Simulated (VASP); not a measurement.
Runs of VASP 6.6.1 on ZrB. The structure is that of space group Fm-3m (No. 225), or close to it. The cells are those of the table. 

```tsv
level	cell	gap on the mesh (eV)	pressure (GPa)
r2SCAN	a = 3.496 Å, angles 60.0°, 2 atoms	none	-3.1
r2SCAN+rVV10	a = 3.467 Å, angles 60.0°, 2 atoms	none	(a)
r2SCAN	a = 3.473 Å, angles 60.0°, 2 atoms	none	0.1
r2SCAN+rVV10	a = 3.512 Å, angles 60.0°, 2 atoms	none	-5.9
r2SCAN	a = 3.519 Å, angles 60.0°, 2 atoms	none	-5.9
```

Alike in all rows: task single point; potentials or basis VASP PAW PBE potentials, release 64 (Zr_sv, B); no spin polarisation; k mesh 8 × 8 × 8; cutoff (eV) 550; smearing gaussian 0.05 eV.

Problem. Fill in the values left out.

Solution. (a) 0.2.

Caveats: the PAW data sets were made with another functional, which shifts forces and pressure a little; an odd number of electrons without spin polarisation forces a metal; a magnetic or distorted state may lie lower; the cell stands under tension (at least some runs).

A k mesh can miss the band edges, and the runs leave out spin-orbit coupling on Zr.

A gap of «none» marks levels without a gap at the run's occupations.

Time and hardware: 5 timed runs behind this (inputs of 2 atoms) took 38 s to 2.5 min of wall time each (median 75 s), on one MPI rank of Intel Xeon 8481C. Launch command: `mpirun -np 1 vasp_std > vasp.out`. The hosts were shared with other jobs, which can slow a run.
